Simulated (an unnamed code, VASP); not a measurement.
# Two plane-wave programs on InAuC4N4

```
CELL_PARAMETERS angstrom
6.36736 0.00000 0.00000
0.00000 6.36736 0.00000
0.00000 0.00000 6.36736
ATOMIC_POSITIONS crystal
In 0.00000 0.00000 0.00000
C 0.19581 0.19581 0.19581
C 0.19581 0.80419 0.80419
C 0.80419 0.19581 0.80419
C 0.80419 0.80419 0.19581
Au 0.50000 0.50000 0.50000
N 0.30121 0.30121 0.30121
N 0.30121 0.69879 0.69879
N 0.69879 0.30121 0.69879
N 0.69879 0.69879 0.30121
```

Alike in both runs: functional PBE; k mesh 4 × 4 × 4; occupations gaussian, width 0.1 eV; no spin polarisation.

The unnamed code relaxed the structure, and its values are those at the end. VASP's run is a single point on that final structure, the one shown.

|  | VASP | unnamed code |
| --- | --- | --- |
| version | VASP 6.6.1 | unnamed code |
| potentials or method | VASP PAW PBE potentials, release 64 (In_d, C, Au_sv_GW, N) | scalar-relativistic, plane waves, PAW |
| plane-wave cutoff (eV) | 700 | 420 |
| valence electrons in the cell | 68 | 68 |

```csv
,VASP,unnamed code,unnamed code less VASP
gap on the k mesh at the Fermi level (eV),3.69,3.69,-0.003
least direct gap on the mesh (eV),3.72,3.72,-0.003
pressure (GPa),0.3,0.1,-0.20
rms of the force components (eV/Å),0.190,0.016,-0.1745
```

One of these differences is far larger than is usual between the two programs; its cause wasn't traced. The functional is the same, so the differences come from potentials, cutoffs and numerics.

Neither program's run includes spin-orbit coupling. Noted on VASP's run: the standard files for N, O and F lose accuracy on very short bonds.

How long it took:

- unnamed code: 133 s of wall time on 1 thread of an Arm Neoverse N1, started by `dft run input.yaml --threads 1 --pin off --max-ram 2560MiB --backend cpu --events-out ev --progress --plain --runs-dir out`.

Each time is that of a single run on a shared host, so it is rough. The unnamed code's time covers its whole relaxation, of 7 steps. The unnamed code was a development build.
